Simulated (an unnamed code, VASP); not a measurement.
# CaSiH6: VASP beside the unnamed code

The input POSCAR:

```
CaSiH6
1.0
    2.2485954898      1.2982272098      4.1681933659
   -2.2485954898      1.2982272098      4.1681933659
    0.0000000000     -2.5964544242      4.1681933644
Ca Si H
1 1 6
Direct
    0.5000000000      0.5000000000      0.5000000000
    0.0000000000      0.0000000000      0.0000000000
    0.6063659404      1.0107156254      0.1638444136
    1.0107156254      0.1638444136      0.6063659404
    0.8361555864      0.3936340596     -0.0107156254
   -0.0107156254      0.8361555864      0.3936340596
    0.3936340596     -0.0107156254      0.8361555864
    0.1638444136      0.6063659404      1.0107156254
```

The input INCAR.step1:

```
PREC = Accurate
ENCUT = 520
ISMEAR = -1
SIGMA = 0.03
LREAL = False
LASPH = True
NELM = 100
NBANDS = 20
GGA = PE
ALGO = Normal
EDIFF = 1E-4
LWAVE = True
LCHARG = False
```

INCAR.step2

```
PREC = Accurate
ENCUT = 520
EDIFF = 1E-7
ISMEAR = -1
SIGMA = 0.03
LREAL = False
LASPH = True
NELM = 100
ALGO = Normal
ISIF = 2
LWAVE = False
LCHARG = True
METAGGA = R2SCAN
LMIXTAU = True
LUSE_VDW = True
IVDW_NL = 2
BPARAM = 11.95
CPARAM = 0.0093
LELF = True
LVHAR = True
NBANDS = 20
ISTART = 1
```

Contents of KPOINTS:

```
regular mesh
0
Gamma
  8 8 8
```

Input for the unnamed code:

```yaml
crystal:
  lattice:
    - [2.2485954898, 1.2982272098, 4.1681933659]
    - [-2.2485954898, 1.2982272098, 4.1681933659]
    - [0.0, -2.5964544242, 4.1681933644]
  atoms:
    - { symbol: Ca, position: [0.5, 0.5, 0.5] }
    - { symbol: Si, position: [0.0, 0.0, 0.0] }
    - { symbol: H, position: [0.6063659404, 1.0107156254, 0.1638444136] }
    - { symbol: H, position: [1.0107156254, 0.1638444136, 0.6063659404] }
    - { symbol: H, position: [0.8361555864, 0.3936340596, -0.0107156254] }
    - { symbol: H, position: [-0.0107156254, 0.8361555864, 0.3936340596] }
    - { symbol: H, position: [0.3936340596, -0.0107156254, 0.8361555864] }
    - { symbol: H, position: [0.1638444136, 0.6063659404, 1.0107156254] }
kpoints:
  mp_grid: { grid: [8, 8, 8] }
  band_path:
    path:
      - [0.0, 0.0, 0.0]
      - [-0.5, -0.5, -0.5]
      - [-0.5, -0.231338391, -0.768661609]
      - [-0.231338391, 0.231338391, -0.5]
      - [0.0, 0.0, -0.5]
      - [0.0, 0.3656691955, -0.3656691955]
      - [-0.3656691955, 0.0, -0.6343308045]
      - [-0.5, 0.0, -0.5]
    npoints: 1
hamiltonian:
  xc: r2scan
  dispersion: rvv10
scf:
  occupations: { method: fermi_dirac, width: 0.03 }
  n_extra_bands: 6
output:
  forces: true
  stress: true
  eigenvalues: true
```

Alike in both runs: task single point; functional r2SCAN; dispersion rVV10; k mesh 8 × 8 × 8; occupations fermi-dirac, width 0.03 eV; no spin polarisation.

```csv
,VASP,unnamed code
version,VASP 6.6.1,unnamed code
potentials or method,"VASP PAW PBE potentials, release 64 (Ca_sv, Si, H)","plane waves, PAW"
plane-wave cutoff (eV),520,500
valence electrons in the cell,20,20
```

The unnamed code gave:

- gap on the k mesh at the Fermi level (eV): 2.18
- pressure (GPa): 0.0
- rms of the force components (eV/Å): 0.000

Which values does VASP return?

gap on the k mesh at the Fermi level (eV): 2.19; pressure (GPa): -0.1; rms of the force components (eV/Å): 0.010.

VASP's potentials were made for PBE, not for r2SCAN. Atom by atom the forces differ by 0.010 eV/Å (rms over components).

Run times:

- unnamed code: 30 s of wall time on 4 threads of an Intel Xeon at 2.5 GHz (Skylake/Cascade Lake), started by `dft run input.yaml --threads 4 --pin off --max-ram 4608MiB --backend cpu --events-out ev --progress --plain --runs-dir out`.

Each run was timed once on a shared host, so it is rough. A time includes anything else that the run computed. The unnamed code was a development build.
